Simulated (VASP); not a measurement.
Li32F33 (a cell with a defect), 65 atoms in the cell. The cell holds a defect, 65 atoms: a = 8.015 Å, b = 8.015 Å, c = 8.015 Å, α = 90.00°, β = 90.00°, γ = 90.00°. 

```yaml
Program: VASP 6.6.1
Task: relaxation of the atoms
Functional: PBEsol
Potentials_or_basis: VASP PAW PBE potentials, release 64 (F, Li_sv)
Cutoff: 650 eV
k_mesh: 1 × 1 × 1, shifted
Occupations: fermi-dirac, width 0.05 eV
Spin: no spin polarisation
Dipole_correction: no
Charge: -1
Further_INCAR_settings: LREAL = Auto; ALGO = Normal; EDIFF = 1e-07; ISYM = -1; IBRION = 2; EDIFFG = -0.03; NSW = 100; NELECT = 328.0
```

Potentials or basis: VASP PAW PBE potentials, release 64 (F, Li_sv).

Command:

```console
$ cat potpaw_PBE.64/F/POTCAR potpaw_PBE.64/Li_sv/POTCAR > POTCAR
$ mpirun -np 4 vasp_std > vasp.out
```

Hardware: 4 MPI ranks on Intel(R) Xeon(R) Platinum 8488C (Sapphire Rapids), on a shared host.

Q: How long does it take, and how much memory?

A: Wall time 53 min on 4 MPI ranks on Intel(R) Xeon(R) Platinum 8488C (Sapphire Rapids) (shared host), peak memory 0.33 GiB a rank. Counts: scf iterations 318, k points 1, ion steps 28.
